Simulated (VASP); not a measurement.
## ZnSe: single point with PBE

The system is ZnSe, a slab with vacuum.

```
Zn Se
1.0
     4.05363    0.00000    0.00000
     0.00000    5.73270    0.00000
     0.00000    0.00000   18.02680
Zn Se
2 2
Direct
  0.00000 0.83802 0.48247
  0.50000 0.33802 0.51753
  0.50000 0.66198 0.43367
  0.00000 0.16198 0.56633
```

```
Program                : VASP 6.6.1
Task                   : single point
Functional             : PBE
Potentials or basis    : VASP PAW PBE potentials, release 64 (Zn, Se)
Cutoff                 : 520 eV
k mesh                 : 6 × 5 × 1
Occupations            : fermi-dirac, width 0.02 eV
Spin                   : no spin polarisation
Dipole correction      : yes
Further INCAR settings : ALGO = Normal; EDIFF = 1e-06; NBANDS = 26
```

```json
{"Largest force": "0.026 eV/Å", "Band gap on the k mesh": "2.40 eV"}
```

Forces in eV/Å, atoms in the order of the input:
```
Zn   0.000 -0.004 -0.004
Zn   0.000 -0.004  0.004
Se   0.000  0.004 -0.025
Se   0.000  0.004  0.025
```

Levels at points of the mesh, in eV from the valence-band top:
| k point | band 16 | band 17 | band 18 | band 19 | band 20 | band 21 |
| --- | --- | --- | --- | --- | --- | --- |
| (0.00, 0.00, 0.00) | -1.20 | -0.81 | 0.00 | 2.40 | 3.18 | 3.72 |
| (0.50, 0.00, 0.00) | -1.75 | -0.89 | -0.89 | 3.48 | 3.48 | 4.33 |

It took 2.6 min on 1 thread of Intel(R) Xeon(R) Platinum 8259CL CPU @ 2.50GHz (Skylake/Cascade Lake) (shared host), peak memory 0.5 GiB.
